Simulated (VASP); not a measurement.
# Cr (P6_3/mmc) in VASP: notebook, part 2 of 3

VASP 6.6.1.

## (4) Single point, RPBE (volume scaled by 1.04)

Input file INCAR:

```
  PREC = Accurate
  ENCUT = 520
  EDIFF = 1E-7
  ISMEAR = -1
  SIGMA = 0.1
  LREAL = False
  LASPH = True
  NELM = 100
  ALGO = Normal
  ISIF = 2
  LWAVE = False
  LCHARG = True
  GGA = RP
  LELF = True
  LVHAR = True
  NBANDS = 19
```

Input file KPOINTS:

```
Automatic mesh
0
Gamma
  16 16 8
```

Input file POSCAR:

```
Cr
1.0
    2.5398928492      0.0000000000      0.0000000000
   -1.2699464246      2.1996117303      0.0000000000
    0.0000000000      0.0000000000      4.5371526607
Cr
2
Direct
    0.3333333333      0.6666666667      0.2500000000
    0.6666666667      0.3333333333      0.7500000000
```

Potentials or basis: VASP PAW PBE potentials, release 64 (Cr_pv).

Launch:

```sh
> cat potpaw_PBE.64/Cr_pv/POTCAR > POTCAR
> mpirun -np 1 vasp_std > vasp.out
```

OUTCAR:

```text
PREC = Accurate
   ENCUT = 520
   EDIFF = 1E-7
   ISMEAR = -1
   LREAL = False
   LASPH = True
   NELM = 100
   ISIF = 2
   GGA = RP

 ion  position               nearest neighbor table
   1  0.333  0.667  0.250-   2 2.70   2 2.70   2 2.70   2 2.70   2 2.70   2 2.70
   2  0.667  0.333  0.750-   1 2.70   1 2.70   1 2.70   1 2.70   1 2.70   1 2.70

  LATTYP: Found a hexagonal cell.
 ALAT       =     2.5398928492
 C/A-ratio  =     1.7863559331

  Lattice vectors:

 A1 = (   2.5398928492,   0.0000000000,   0.0000000000)
 A2 = (  -1.2699464246,   2.1996117303,   0.0000000000)
 A3 = (   0.0000000000,   0.0000000000,   4.5371526607)

Analysis of symmetry for initial positions (statically):
=====================================================================
 Subroutine PRICEL returns:
 Original cell was already a primitive cell.

 Routine SETGRP: Setting up the symmetry group for a
 hexagonal supercell.

 Subroutine GETGRP returns: Found 24 space group operations
 (whereof 12 operations were pure point group operations)
 out of a pool of 24 trial point group operations.

The static configuration has the point symmetry D_3d.
 The point group associated with its full space group is D_6h.

Analysis of symmetry for dynamics (positions and initial velocities):
=====================================================================
 Subroutine PRICEL returns:
 Original cell was already a primitive cell.

 Routine SETGRP: Setting up the symmetry group for a
 hexagonal supercell.

 Subroutine GETGRP returns: Found 24 space group operations
 (whereof 12 operations were pure point group operations)
 out of a pool of 24 trial point group operations.

The dynamic configuration has the point symmetry D_3d.
 The point group associated with its full space group is D_6h.

 Subroutine INISYM returns: Found 24 space group operations
 (whereof 12 operations are pure point group operations),
 and found     1 'primitive' translations

----------------------------------------------------------------------------------------

                                     Primitive cell

  volume of cell :      25.3481

  direct lattice vectors                    reciprocal lattice vectors
     2.539892849  0.000000000  0.000000000     0.393717397  0.227312845  0.000000000
    -1.269946425  2.199611730  0.000000000     0.000000000  0.454625690  0.000000000
     0.000000000  0.000000000  4.537152661     0.000000000  0.000000000  0.220402546

  length of vectors
     2.539892849  2.539892849  4.537152661     0.454625690  0.454625690  0.220402546

  position of ions in fractional coordinates (direct lattice)
     0.333333333  0.666666667  0.250000000
     0.666666667  0.333333333  0.750000000

  ion indices of the primitive-cell ions
   primitive index   ion index
                 1           1
                 2           2

----------------------------------------------------------------------------------------

 KPOINTS: Automatic mesh

Automatic generation of k-mesh.
 Grid dimensions read from file:
 generate k-points for:   16   16    8

 Generating k-lattice:

  Cartesian coordinates                     Fractional coordinates (reciprocal lattice)
     0.024607337  0.014207053  0.000000000     0.062500000 -0.000000000  0.000000000
     0.000000000  0.028414106  0.000000000     0.000000000  0.062500000  0.000000000
     0.000000000  0.000000000  0.027550318     0.000000000  0.000000000  0.125000000

  Length of vectors
     0.028414106  0.028414106  0.027550318

  Shift w.r.t. Gamma in fractional coordinates (k-lattice)
     0.000000000  0.000000000  0.000000000

 Subroutine IBZKPT returns following result:
 ===========================================

 Found    150 irreducible k-points:

 Following reciprocal coordinates:
            Coordinates               Weight
  0.000000  0.000000  0.000000      1.000000
  0.062500 -0.000000  0.000000      6.000000
  0.125000 -0.000000  0.000000      6.000000
  0.187500 -0.000000  0.000000      6.000000
  0.250000 -0.000000  0.000000      6.000000
  0.312500 -0.000000  0.000000      6.000000
[... 16 lines left out ...]
  0.187500  0.187500  0.000000      6.000000
  0.250000  0.187500  0.000000     12.000000
 [... further k-points ...]
   k-points           NKPTS =    150   k-points in BZ     NKDIM =    150   number of bands    NBANDS=     19
   number of dos      NEDOS =    301   number of ions     NIONS =      2
   total plane-waves  NPLWV =  14400
   dimension x,y,z NGX =    20 NGY =   20 NGZ =   36
   dimension x,y,z NGXF=    40 NGYF=   40 NGZF=   72
   ions per type =               2
   NGX,Y,Z   is equivalent  to a cutoff of  13.09, 13.09, 13.19 a.u.
   NGXF,Y,Z  is equivalent  to a cutoff of  26.18, 26.18, 26.38 a.u.
 SYSTEM =  unknown system
   PREC   = accura    normal or accurate (medium, high low for compatibility)
   ISTART =      0    job   : 0-new  1-cont  2-samecut
   ICHARG =      2    charge: 1-file 2-atom 10-const
   ISPIN  =      1    spin polarized calculation?
   LNONCOLLINEAR =      F non collinear calculations
   LSORBIT =      F    spin-orbit coupling
   LASPH  =      T    aspherical Exc in radial PAW
   ENCUT  =  520.0 eV  38.22 Ry    6.18 a.u.   4.72  4.72  8.44*2*pi/ulx,y,z
   NELM   =    100;   NELMIN=  2; NELMDL= -5     # of ELM steps
   EDIFF  = 0.1E-06   stopping-criterion for ELM
   LREAL  =      F    real-space projection
   EDIFFG = 0.1E-05   stopping-criterion for IOM
   NSW    =      0    number of steps for IOM
   IBRION =     -1    ionic relax: 0-MD 1-quasi-New 2-CG
   NFREE  =      0    steps in history (QN), initial steepest desc. (CG)
   ISIF   =      2    stress and relaxation
   ISYM   =      2    0-nonsym 1-usesym 2-fastsym
   POTIM  = 0.5000    time-step for ionic-motion
   TEBEG  =    0.0;   TEEND  =   0.0 temperature during run
   PSTRESS=    0.0 pullay stress
   NELECT =      24.0000    total number of electrons
   NUPDOWN=      -1.0000    fix difference up-down
   EMIN   =  10.00;   EMAX   =-10.00  energy-range for DOS
   EFERMI =   0.00;   METHOD = LEGACY
   ISMEAR =    -1;   SIGMA  =   0.10  broadening in eV -4-tet -1-fermi 0-gaus
   EFERMI_NEDOS =   21; number of points for ismear=-14 and -15
   IALGO  =     38    algorithm
   IMIX   =      4    mixing-type and parameters
     AMIX     =   0.40;   BMIX     =  1.00
     AMIX_MAG =   1.60;   BMIX_MAG =  1.00
  volume/ion in A,a.u.               =      12.67        85.53
  Fermi-wavevector in a.u.,A,eV,Ry     =   1.607547  3.037823 35.160269  2.584207
  Thomas-Fermi vector in A             =   2.703558
   LORBIT       =      0    0 simple, 1 ext, 2 COOP (PROOUT), +10 PAW based schemes
   GGA     = RP    functional components
   LHFCALC =     F    Hartree Fock is set to
   AEXX    =    0.0000 exact exchange contribution
   IVDW    =     0    specifies the selected vdW correction
   LEPSILON=     F    determine dielectric tensor
   LRPA    =     F    only Hartree local field effects (RPA)
 non-spin polarized calculation
  energy-cutoff  :      520.00
  volume of cell :       25.35
 maximum number of plane-waves:       695
 NGX is ok and might be reduce to    20
   NGX =  9   NGY =  9   NGZ = 17

 number of electron      23.9999985 magnetization

 Free energy of the ion-electron system (eV)
  ---------------------------------------------------
  ext. energy  EPLUGINS =         0.00000000
  ---------------------------------------------------
  free energy    TOTEN  =       -17.20667320 eV

  energy without entropy =      -17.09253144  energy(sigma->0) =      -17.14960232

 E-fermi :   9.6754     XC(G=0): -13.0039

 val. band max:        9.6691879243   @ k =   0.3125   0.2500   0.1250
 cond. band min:       9.6784576502   @ k =   0.3750   0.1250   0.1250
 fundamental gap:      0.0092697259
 Fermi energy:         9.6754122375

 k-point     1 :       0.0000    0.0000    0.0000
  band No.  band energies     occupation
      1     -33.6038      2.00000
      2     -33.0676      2.00000
      3     -32.9227      2.00000
      4     -32.9227      2.00000
      5     -32.8704      2.00000
      6     -32.8704      2.00000
[... 11 lines left out ...]
     18      11.6839      0.00000
     19      16.9642      0.00000
[... 485 lines left out ...]
 k-point    24 :       0.2500    0.1875    0.0000
  band No.  band energies     occupation
      1     -33.4391      2.00000
      2     -33.4072      2.00000
      3     -33.3669      2.00000
      4     -33.1445      2.00000
      5     -33.1238      2.00000
      6     -33.0812      2.00000
[... 11 lines left out ...]
     18      17.1136      0.00000
     19      17.1285      0.00000

 [... further k-points ...]

------------------------ aborting loop because EDIFF is reached ----------------------------------------

  FORCE on cell =-STRESS in cart. coord.  units (eV):
  Direction    XX          YY          ZZ          XY          YZ          ZX
  --------------------------------------------------------------------------------------
  -------------------------------------------------------------------------------------
  Total       -1.3472724     -1.3472724     -1.1977577      0.0000000      0.0000000      0.0000000
  in kB      -85.1571603    -85.1571603    -75.7067713      0.0000000      0.0000000      0.0000000
  external PRESSURE =     -82.0070307 kB  Pullay stress =       0.0000000 kB

 VOLUME and BASIS-vectors are now :
 -----------------------------------------------------------------------------
  energy-cutoff  :      520.00
  volume of cell :       25.35
      direct lattice vectors                 reciprocal lattice vectors
     2.539892849  0.000000000  0.000000000     0.393717397  0.227312845  0.000000000
    -1.269946425  2.199611730  0.000000000     0.000000000  0.454625690  0.000000000
     0.000000000  0.000000000  4.537152661     0.000000000  0.000000000  0.220402546

 POSITION                                       TOTAL-FORCE (eV/Angst)
 -----------------------------------------------------------------------------------
     -0.00000      1.46641      1.13429         0.000000      0.000000      0.000000
      1.26995      0.73320      3.40286        -0.000000     -0.000000      0.000000
 -----------------------------------------------------------------------------------
    total drift:                               -0.000000      0.000000     -0.000000

  FREE ENERGIE OF THE ION-ELECTRON SYSTEM (eV)
  ---------------------------------------------------
  free  energy   TOTEN  =       -17.2066732003 eV

  energy  without entropy=      -17.0925314357  energy(sigma->0) =      -17.14960232
```

Wall time 49 s (1 thread of Intel Xeon Platinum 8375C at 2.90GHz (Ice Lake), shared host); peak memory 0.18 GiB.

Results:

```yaml
Free_energy: -17.2067 eV
Pressure: -8.2 GPa
Band_gap_on_the_k_mesh: zero (band 12 reaches 10.56 eV, above the bottom of band 13 at 9.39 eV)
```

Stress tensor (GPa, compression positive):
```
-8.52  0.00  0.00
 0.00 -8.52  0.00
 0.00  0.00 -7.57
```

Levels at points of the mesh, in eV from the Fermi level:
| k point | band 9 | band 10 | band 11 | band 12 | band 13 | band 14 | band 15 | band 16 |
| --- | --- | --- | --- | --- | --- | --- | --- | --- |
| (0.00, 0.00, 0.00) | -1.10 | -0.31 | -0.31 | -0.31 | -0.01 | -0.01 | 0.99 | 0.99 |
| (0.50, 0.00, 0.00) | -3.09 | -0.84 | -0.63 | -0.28 | -0.11 | 2.11 | 2.57 | 2.68 |
| (0.00, 0.00, 0.50) | -1.48 | -1.48 | -0.28 | -0.28 | -0.28 | -0.28 | 1.65 | 1.65 |
| (0.50, 0.00, 0.50) | -2.25 | -2.25 | 0.88 | 0.88 | 1.15 | 1.15 | 2.63 | 2.63 |

Caveat: the PAW data sets were made with another functional, which shifts forces and pressure a little; the run has no spin polarisation. Spin polarisation is off, so any magnetic state and its effect on volume and gap are missing.

## (5) Single point, RPBE (volume scaled by 1.08)

Input file INCAR:

```
SYSTEM = Cr
ALGO = Normal ; EDIFF = 1E-7
ENCUT = 520 ; GGA = RP
ISIF = 2 ; ISMEAR = -1
LASPH = .True. ; LCHARG = .True.
LELF = .True. ; LREAL = .False.
LVHAR = .True. ; LWAVE = .False.
NBANDS = 19 ; NELM = 80
PREC = Accurate ; SIGMA = 0.1
```

Input file KPOINTS:

```
k-points
0
Gamma
  16 16 8
  0 0 0
```

Input file POSCAR:

```
Cr
1.0
    2.5720468050      0.0000000000      0.0000000000
   -1.2860234025      2.2274578729      0.0000000000
    0.0000000000      0.0000000000      4.5945910704
Cr
2
Direct
    0.3333333333      0.6666666667      0.2500000000
    0.6666666667      0.3333333333      0.7500000000
```

Launch:

```sh
> cat potpaw_PBE.64/Cr_pv/POTCAR > POTCAR
> mpirun -np 1 vasp_std > vasp.out
```

Run time: 71 s. Hardware: 1 thread of Intel Xeon Platinum 8375C at 2.90GHz (Ice Lake), shared host; peak memory 0.18 GiB.

Results (log left out):

```
Free energy            : -17.1369 eV
Pressure               : -14.6 GPa
Band gap on the k mesh : zero (band 12 reaches 10.04 eV, above the bottom of band 13 at 8.93 eV)
```

Stress tensor (GPa, compression positive):
```
-15.18   0.00   0.00
  0.00 -15.18   0.00
  0.00   0.00 -13.55
```

Levels at points of the mesh, in eV from the Fermi level:
| k point | band 10 | band 11 | band 12 | band 13 | band 14 | band 15 |
| --- | --- | --- | --- | --- | --- | --- |
| (0.00, 0.00, 0.00) | -0.33 | -0.28 | -0.28 | 0.00 | 0.00 | 0.94 |
| (0.50, 0.00, 0.00) | -0.79 | -0.63 | -0.27 | -0.10 | 2.00 | 2.44 |
| (0.00, 0.00, 0.50) | -1.41 | -0.26 | -0.26 | -0.26 | -0.26 | 1.56 |
| (0.50, 0.00, 0.50) | -2.13 | 0.84 | 0.84 | 1.08 | 1.08 | 2.50 |

Caveat: the PAW data sets were made with another functional, which shifts forces and pressure a little; the run has no spin polarisation.

(Part 2 of 3 ends here.)
